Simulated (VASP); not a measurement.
# BeTeS4 (P6/mmm) in VASP: notebook

BeTeS4 is run at these levels: PBE; tasks: relaxation of cell and atoms, single point.

Program: VASP 6.6.1. These are calculated values, not measurements. Logs are shortened: lines on timing, memory, paths and dates and some standing lists are left out, and cuts for length are marked.

### Step 1. The cell of the first run

The structure is hexagonal, space group P6/mmm (No. 191). The conventional cell has a = 4.007 Å, b = 4.007 Å, c = 8.567 Å, α = 90.00°, β = 90.00°, γ = 120.00°. Within 4.1 Å of Be (site symmetry 6/mmm) lie 12 S at 3.10 Å and 6 Be at 4.01 Å. Te (site symmetry 6/mmm) has 12 S at 3.21 Å and 6 Te at 4.01 Å and 2 Be at 4.28 Å within 4.3 Å. Within 3.3 Å of S (site symmetry 3m) lie 3 S at 2.31 Å and 3 Be at 3.10 Å and 3 Te at 3.21 Å.

The cell was generated, and may not be a known phase.

### Step 2. Relaxation of cell and atoms, PBE

File INCAR:

```
SYSTEM = BeTeS4
PREC     = Accurate       ! precision mode
ENCUT    = 600            ! plane-wave cutoff, eV
EDIFF    = 1E-7           ! SCF threshold, eV
ISMEAR   = 0              ! smearing method
SIGMA    = 0.15           ! smearing width, eV
LREAL    = .FALSE.        ! projectors in reciprocal space
LASPH    = .TRUE.         ! aspherical terms in the spheres
NELM     = 120            ! most SCF steps
ALGO     = Normal         ! electronic algorithm
ISIF     = 3              ! what is computed and relaxed
LWAVE    = .FALSE.        ! write WAVECAR
LCHARG   = .FALSE.        ! write CHGCAR
GGA      = PE             ! functional
IBRION   = 2              ! ionic algorithm
NSW      = 36             ! ionic steps
EDIFFG   = -0.08          ! ionic threshold
GGA_COMPAT= .FALSE.      
NELMIN   = 4
```

File KPOINTS:

```
regular mesh
0
G
  4 4 2
  0 0 0
```

File POSCAR:

```
BeTeS4
1.0
    4.0073751600      0.0000000000      0.0000000000
   -2.0036875800      3.4704886900      0.0000000000
    0.0000000000      0.0000000000      8.5669384500
Be Te S
1 1 4
Direct
    0.0000000000      0.0000000000      0.5000000000
    0.0000000000      0.0000000000      0.0000000000
    0.3333333300      0.6666666700      0.7407687300
    0.3333333300      0.6666666700      0.2592312700
    0.6666666700      0.3333333300      0.7407687300
    0.6666666700      0.3333333300      0.2592312700
```

Potentials or basis: VASP PAW PBE potentials, release 64 (Be, Te, S).

Command:

```sh
cat potpaw_PBE.64/Be/POTCAR potpaw_PBE.64/Te/POTCAR potpaw_PBE.64/S/POTCAR > POTCAR
mpirun -np 1 vasp_std > vasp.out
```

OUTCAR:

```text
SYSTEM = BeTeS4
   PREC = Accurate
   ENCUT = 600
   EDIFF = 1E-7
   ISMEAR = 0
   LREAL = .FALSE.
   LASPH = .TRUE.
   NELM = 120
   ISIF = 3
   GGA = PE
   IBRION = 2
   NSW = 36
   EDIFFG = -0.08
   NELMIN = 4

 ion  position               nearest neighbor table
   1  0.000  0.000  0.500-
   2  0.000  0.000  0.000-   3 3.21   4 3.21   5 3.21   6 3.21   3 3.21   4 3.21   5 3.21   6 3.21
                             5 3.21   6 3.21   3 3.21   4 3.21
   3  0.333  0.667  0.741-   5 2.31   5 2.31   5 2.31   2 3.21   2 3.21   2 3.21
   4  0.333  0.667  0.259-   6 2.31   6 2.31   6 2.31   2 3.21   2 3.21   2 3.21
   5  0.667  0.333  0.741-   3 2.31   3 2.31   3 2.31   2 3.21   2 3.21   2 3.21
   6  0.667  0.333  0.259-   4 2.31   4 2.31   4 2.31   2 3.21   2 3.21   2 3.21

  LATTYP: Found a hexagonal cell.
 ALAT       =     4.0073751600
 C/A-ratio  =     2.1377929712

  Lattice vectors:

 A1 = (   4.0073751600,   0.0000000000,   0.0000000000)
 A2 = (  -2.0036875800,   3.4704886900,   0.0000000000)
 A3 = (   0.0000000000,   0.0000000000,   8.5669384500)

Analysis of symmetry for initial positions (statically):
=====================================================================
 Subroutine PRICEL returns:
 Original cell was already a primitive cell.

 Routine SETGRP: Setting up the symmetry group for a
 hexagonal supercell.

 Subroutine GETGRP returns: Found 24 space group operations
 (whereof 24 operations were pure point group operations)
 out of a pool of 24 trial point group operations.

The static configuration has the point symmetry D_6h.

Analysis of symmetry for dynamics (positions and initial velocities):
=====================================================================
 Subroutine PRICEL returns:
 Original cell was already a primitive cell.

 Routine SETGRP: Setting up the symmetry group for a
 hexagonal supercell.

 Subroutine GETGRP returns: Found 24 space group operations
 (whereof 24 operations were pure point group operations)
 out of a pool of 24 trial point group operations.

The dynamic configuration has the point symmetry D_6h.

 Subroutine INISYM returns: Found 24 space group operations
 (whereof 24 operations are pure point group operations),
 and found     1 'primitive' translations

----------------------------------------------------------------------------------------

                                     Primitive cell

  volume of cell :     119.1451

  direct lattice vectors                    reciprocal lattice vectors
     4.007375160  0.000000000  0.000000000     0.249539901  0.144071929  0.000000000
    -2.003687580  3.470488690  0.000000000     0.000000000  0.288143858  0.000000000
     0.000000000  0.000000000  8.566938450     0.000000000  0.000000000  0.116727814

  length of vectors
     4.007375160  4.007375159  8.566938450     0.288143858  0.288143858  0.116727814

  position of ions in fractional coordinates (direct lattice)
     0.000000000  0.000000000  0.500000000
     0.000000000  0.000000000  0.000000000
     0.333333330  0.666666670  0.740768730
     0.333333330  0.666666670  0.259231270
     0.666666670  0.333333330  0.740768730
     0.666666670  0.333333330  0.259231270

  ion indices of the primitive-cell ions
   primitive index   ion index
                 1           1
                 2           2
                 3           3
                 4           4
                 5           5
                 6           6

----------------------------------------------------------------------------------------

 KPOINTS: regular mesh

Automatic generation of k-mesh.
 Grid dimensions read from file:
 generate k-points for:    4    4    2

 Generating k-lattice:

  Cartesian coordinates                     Fractional coordinates (reciprocal lattice)
     0.062384975  0.036017982  0.000000000     0.250000000  0.000000000  0.000000000
     0.000000000  0.072035964  0.000000000     0.000000000  0.250000000  0.000000000
     0.000000000  0.000000000  0.058363907     0.000000000  0.000000000  0.500000000

  Length of vectors
     0.072035964  0.072035964  0.058363907

  Shift w.r.t. Gamma in fractional coordinates (k-lattice)
     0.000000000  0.000000000  0.000000000

 Subroutine IBZKPT returns following result:
 ===========================================

 Found      8 irreducible k-points:

 Following reciprocal coordinates:
            Coordinates               Weight
  0.000000  0.000000  0.000000      1.000000
  0.250000 -0.000000  0.000000      6.000000
  0.500000 -0.000000  0.000000      3.000000
  0.250000  0.250000  0.000000      6.000000
  0.000000  0.000000  0.500000      1.000000
  0.250000 -0.000000  0.500000      6.000000
  0.500000 -0.000000  0.500000      3.000000
  0.250000  0.250000  0.500000      6.000000
   k-points           NKPTS =      8   k-points in BZ     NKDIM =      8   number of bands    NBANDS=     20
   number of dos      NEDOS =    301   number of ions     NIONS =      6
   total plane-waves  NPLWV =  71680
   dimension x,y,z NGX =    32 NGY =   32 NGZ =   70
   dimension x,y,z NGXF=    64 NGYF=   64 NGZF=  140
   ions per type =               1   1   4
   NGX,Y,Z   is equivalent  to a cutoff of  13.28, 13.28, 13.58 a.u.
   NGXF,Y,Z  is equivalent  to a cutoff of  26.55, 26.55, 27.17 a.u.
 SYSTEM =  BeTeS4
   PREC   = accura    normal or accurate (medium, high low for compatibility)
   ISTART =      0    job   : 0-new  1-cont  2-samecut
   ICHARG =      2    charge: 1-file 2-atom 10-const
   ISPIN  =      1    spin polarized calculation?
   LNONCOLLINEAR =      F non collinear calculations
   LSORBIT =      F    spin-orbit coupling
   LASPH  =      T    aspherical Exc in radial PAW
   ENCUT  =  600.0 eV  44.10 Ry    6.64 a.u.   8.00  8.00 17.11*2*pi/ulx,y,z
   NELM   =    120;   NELMIN=  4; NELMDL= -5     # of ELM steps
   EDIFF  = 0.1E-06   stopping-criterion for ELM
   LREAL  =      F    real-space projection
   EDIFFG = -.8E-01   stopping-criterion for IOM
   NSW    =     36    number of steps for IOM
   IBRION =      2    ionic relax: 0-MD 1-quasi-New 2-CG
   NFREE  =      1    steps in history (QN), initial steepest desc. (CG)
   ISIF   =      3    stress and relaxation
   ISYM   =      2    0-nonsym 1-usesym 2-fastsym
   POTIM  = 0.5000    time-step for ionic-motion
   TEBEG  =    0.0;   TEEND  =   0.0 temperature during run
   PSTRESS=    0.0 pullay stress
   NELECT =      32.0000    total number of electrons
   NUPDOWN=      -1.0000    fix difference up-down
   EMIN   =  10.00;   EMAX   =-10.00  energy-range for DOS
   EFERMI =   0.00;   METHOD = LEGACY
   ISMEAR =     0;   SIGMA  =   0.15  broadening in eV -4-tet -1-fermi 0-gaus
   EFERMI_NEDOS =   21; number of points for ismear=-14 and -15
   IALGO  =     38    algorithm
   IMIX   =      4    mixing-type and parameters
     AMIX     =   0.40;   BMIX     =  1.00
     AMIX_MAG =   1.60;   BMIX_MAG =  1.00
  volume/ion in A,a.u.               =      19.86       134.01
  Fermi-wavevector in a.u.,A,eV,Ry     =   1.056248  1.996020 15.179485  1.115661
  Thomas-Fermi vector in A             =   2.191477
   LORBIT       =      0    0 simple, 1 ext, 2 COOP (PROOUT), +10 PAW based schemes
   GGA     = PE    functional components
   LHFCALC =     F    Hartree Fock is set to
   AEXX    =    0.0000 exact exchange contribution
   IVDW    =     0    specifies the selected vdW correction
   LEPSILON=     F    determine dielectric tensor
   LRPA    =     F    only Hartree local field effects (RPA)
 conjugate gradient relaxation of ions
 non-spin polarized calculation
 Gauss-broadening in eV      SIGMA  =   0.15
  energy-cutoff  :      600.00
  volume of cell :      119.15
 maximum number of plane-waves:      3998
   NGX = 17   NGY = 17   NGZ = 35

--------------------------------------- Ionic step        1  -------------------------------------------

 number of electron      31.9999998 magnetization

 Free energy of the ion-electron system (eV)
  ---------------------------------------------------
  ext. energy  EPLUGINS =         0.00000000
  ---------------------------------------------------
  free energy    TOTEN  =       -16.78738639 eV

  energy without entropy =      -16.76168565  energy(sigma->0) =      -16.77453602

------------------------ aborting loop because EDIFF is reached ----------------------------------------

  FORCE on cell =-STRESS in cart. coord.  units (eV):
  Direction    XX          YY          ZZ          XY          YZ          ZX
  --------------------------------------------------------------------------------------
  -------------------------------------------------------------------------------------
  Total        4.9191115      4.9191114     -6.7196743      0.0000000      0.0000000      0.0000000
  in kB       66.1486466     66.1486465    -90.3613110      0.0000000      0.0000000      0.0000000
  external PRESSURE =      13.9786607 kB  Pullay stress =       0.0000000 kB
[... 101 lines left out ...]
  FREE ENERGIE OF THE ION-ELECTRON SYSTEM (eV)
  ---------------------------------------------------
  free  energy   TOTEN  =       -17.6120625809 eV

  energy  without entropy=      -17.5850139392  energy(sigma->0) =      -17.59853826

 E-fermi :   5.5584     XC(G=0):  -9.7668

 val. band max:        5.4311280661   @ k =   0.0000   0.0000   0.5000
 cond. band min:       5.5629540810   @ k =   0.2500  -0.0000   0.5000
 fundamental gap:      0.1318260149
 Fermi energy:         5.5584311104

 k-point     1 :       0.0000    0.0000    0.0000
  band No.  band energies     occupation
      1     -10.0701      2.00000
      2      -9.5676      2.00000
      3      -5.3689      2.00000
      4      -4.4579      2.00000
      5      -4.2481      2.00000
      6       0.4390      2.00000
[... 12 lines left out ...]
     19       6.2400      0.00000
[... 145 lines left out ...]
      4      -6.8976      2.00000
      5      -5.4590      2.00000
      6      -1.3799      2.00000
[... 12 lines left out ...]
     19       6.6414      0.00000
     20       7.8803      0.00000

[... ionic steps 4 to 17 ...]

--------------------------------------- Ionic step       18  -------------------------------------------

 number of electron      32.0000001 magnetization

------------------------ aborting loop because EDIFF is reached ----------------------------------------

  FORCE on cell =-STRESS in cart. coord.  units (eV):
  Direction    XX          YY          ZZ          XY          YZ          ZX
  --------------------------------------------------------------------------------------
  -------------------------------------------------------------------------------------
  Total       -0.4725013     -0.4725013     -2.1144925      0.0000000     -0.0000000      0.0000000
  in kB       -6.9008244     -6.9008244    -30.8819048      0.0000000     -0.0000000      0.0000000
  external PRESSURE =     -14.8945178 kB  Pullay stress =       0.0000000 kB
[... 65 lines left out ...]
  energy  without entropy=      -18.1513607988  energy(sigma->0) =      -18.16120629

--------------------------------------- Ionic step       20  -------------------------------------------

 number of electron      32.0000001 magnetization

 Free energy of the ion-electron system (eV)
  ---------------------------------------------------
  ext. energy  EPLUGINS =         0.00000000
  ---------------------------------------------------
  free energy    TOTEN  =       -18.17984590 eV

  energy without entropy =      -18.15876422  energy(sigma->0) =      -18.16930506

 E-fermi :   7.1730     XC(G=0): -10.4914

 val. band max:        7.1465698773   @ k =   0.0000   0.0000   0.0000
 cond. band min:       7.2004174173   @ k =   0.5000  -0.0000   0.5000
 fundamental gap:      0.0538475401
 Fermi energy:         7.1729675191

 k-point     1 :       0.0000    0.0000    0.0000
  band No.  band energies     occupation
      1      -9.4327      2.00000
      2      -8.4505      2.00000
      3      -3.9521      2.00000
      4      -2.7544      2.00000
      5      -1.9552      2.00000
      6       1.3800      2.00000
[... 12 lines left out ...]
     19       7.7085      0.00000
[... 193 lines left out ...]
  FREE ENERGIE OF THE ION-ELECTRON SYSTEM (eV)
  ---------------------------------------------------
  free  energy   TOTEN  =       -18.1798458984 eV

  energy  without entropy=      -18.1587642185  energy(sigma->0) =      -18.16930506

 reached required accuracy - stopping structural energy minimisation
```

Wall time 5.7 min (1 thread of Intel Xeon (Emerald Rapids), shared host); peak memory 0.28 GiB.

What came out:

```
Free energy                           : -18.1798 eV
Relaxed volume                        : 17.58 Å³/atom
Relaxed cell                          : a = 4.155 Å, b = 4.155 Å, c = 7.054 Å, α = 90.00°, β = 90.00°, γ = 120.00°
Space group after relaxing (to 0.1 Å) : P6/mmm (No. 191)
Energy gained by relaxing             : 232.1 meV/atom
Ionic steps                           : 20
Pressure after relaxing               : 0.6 GPa
Largest force after relaxing          : 0.025 eV/Å
Band gap on the k mesh                : zero (bands 16 and 17 overlap by 1.96 eV)
```

Forces on the atoms (eV/Å):
```
Be   0.000  0.000  0.000
Te   0.000  0.000  0.000
S    0.000  0.000  0.025
S    0.000  0.000 -0.025
S    0.000  0.000  0.025
S    0.000  0.000 -0.025
```

Step by step:
```csv
step,energy change (eV),largest force (eV/Å),pressure (GPa),volume (Å³)
1,0.0000,0.4151,1.40,119.15
2,-0.6409,0.3044,-2.78,121.80
3,-0.8247,0.2530,-4.56,123.05
4,-0.8389,0.0176,-7.22,124.75
5,-0.8775,0.1574,-5.58,123.77
6,-1.2498,0.1339,-1.74,110.65
7,-1.2528,0.1392,-1.34,109.69
8,-1.2530,0.1423,-1.19,109.31
9,-1.2772,0.1793,0.25,107.54
10,-1.2772,0.1827,0.34,107.44
11,-1.2861,0.1744,0.05,107.80
12,-1.3087,0.1990,-0.85,108.87
13,-1.3336,0.1784,-2.31,111.00
14,-1.3359,0.1738,-2.30,110.97
15,-1.3421,0.1578,-2.24,110.85
16,-1.3517,0.1181,-2.09,110.63
17,-1.3582,0.0224,-1.69,110.17
18,-1.3659,0.0179,-1.49,109.70
19,-1.3837,0.0039,-0.84,108.29
20,-1.3925,0.0248,0.64,105.48
```

Final structure:
```
Be Te S
1.0
     4.15535    0.00000    0.00000
    -2.07767    3.59864    0.00000
     0.00000    0.00000    7.05406
Be Te S
1 1 4
Direct
  0.00000 0.00000 0.50000
  0.00000 0.00000 0.00000
  0.33333 0.66667 0.70607
  0.33333 0.66667 0.29393
  0.66667 0.33333 0.70607
  0.66667 0.33333 0.29393
```

Levels at points of the mesh, in eV from the Fermi level:
```tsv
k point	band 14	band 15	band 16	band 17	band 18	band 19
(0.00, 0.00, 0.00)	-1.33	-0.77	-0.77	-0.03	0.54	0.54
(0.50, 0.00, 0.00)	-0.87	-0.50	0.99	1.15	1.56	1.82
(0.00, 0.00, 0.50)	-2.02	-2.02	-1.01	-0.97	0.88	1.71
(0.50, 0.00, 0.50)	-0.40	0.03	0.95	1.13	1.95	1.98
```

Caveat: the k points lie up to 0.45 Å⁻¹ apart in the final cell, too coarse for converged energies and pressures of a metal; a cell axis changed by over 15 % at a fixed basis, so the end point is rough; spin-orbit coupling is left out, which moves the levels of the heavy elements.

### Step 3. Single point, PBE

This run uses another cell than the first one, of 17.76 Å³/atom.

File INCAR:

```
SYSTEM = BeTeS4
PREC     = Accurate       ! precision mode
ENCUT    = 600            ! plane-wave cutoff, eV
EDIFF    = 1E-6           ! SCF threshold, eV
ISMEAR   = 0              ! smearing method
SIGMA    = 0.15           ! smearing width, eV
LREAL    = .False.        ! projectors in reciprocal space
LASPH    = .True.         ! aspherical terms in the spheres
NELM     = 120            ! most SCF steps
ALGO     = Normal         ! electronic algorithm
ISIF     = 2              ! what is computed and relaxed
LWAVE    = .False.        ! write WAVECAR
LCHARG   = .False.        ! write CHGCAR
GGA      = PE             ! functional
NBANDS   = 25             ! bands
GGA_COMPAT= .False.
```

File KPOINTS:

```
Automatic mesh
0
Gamma
  4 4 2
  0 0 0
```

File POSCAR:

```
BeTeS4
1.0
    4.1738505728      0.0000000000      0.0000000000
   -2.0869252864      3.6146606277      0.0000000000
    0.0000000000      0.0000000000      7.0637039627
Be Te S
1 1 4
Direct
    0.0000000000      0.0000000000      0.5000000000
    0.0000000000      0.0000000000      0.0000000000
    0.3333333333      0.6666666667      0.7068558181
    0.3333333333      0.6666666667      0.2931441819
    0.6666666667      0.3333333333      0.7068558181
    0.6666666667      0.3333333333      0.2931441819
```

Potentials or basis: VASP PAW PBE potentials, release 64 (Be, Te, S).

Command:

```sh
cat potpaw_PBE.64/Be/POTCAR potpaw_PBE.64/Te/POTCAR potpaw_PBE.64/S/POTCAR > POTCAR
mpirun -np 1 vasp_std > vasp.out
```

It used 32 s of CPU time on 1 thread of Intel(R) Xeon(R) Processor (Emerald Rapids), on a shared host.

Results (log left out):

- Free energy: -18.1815 eV
- Pressure: -0.1 GPa
- Largest force: 0.014 eV/Å
- Band gap on the k mesh: zero (bands 16 and 17 overlap by 1.95 eV)

Forces on the atoms (eV/Å):
```
Be   0.000  0.000  0.000
Te   0.000  0.000  0.000
S    0.000  0.000  0.014
S    0.000  0.000 -0.014
S    0.000  0.000  0.014
S    0.000  0.000 -0.014
```

Stress tensor (GPa, compression positive):
```
-0.25  0.00  0.00
 0.00 -0.25  0.00
 0.00  0.00  0.25
```

Levels at points of the mesh, in eV from the Fermi level:
```tsv
k point	band 14	band 15	band 16	band 17	band 18	band 19
(0.00, 0.00, 0.00)	-1.33	-0.76	-0.76	-0.06	0.53	0.53
(0.50, 0.00, 0.00)	-0.86	-0.49	0.95	1.11	1.49	1.77
(0.00, 0.00, 0.50)	-2.02	-2.02	-1.01	-1.00	0.83	1.69
(0.50, 0.00, 0.50)	-0.41	0.03	0.90	1.08	1.92	1.93
```

Caveat: the k points lie up to 0.44 Å⁻¹ apart, too coarse for converged energies and pressures of a metal; spin-orbit coupling is left out, which moves the levels of the heavy elements.

The gap in the log of VASP goes by the Fermi energy; the results here count the filled bands.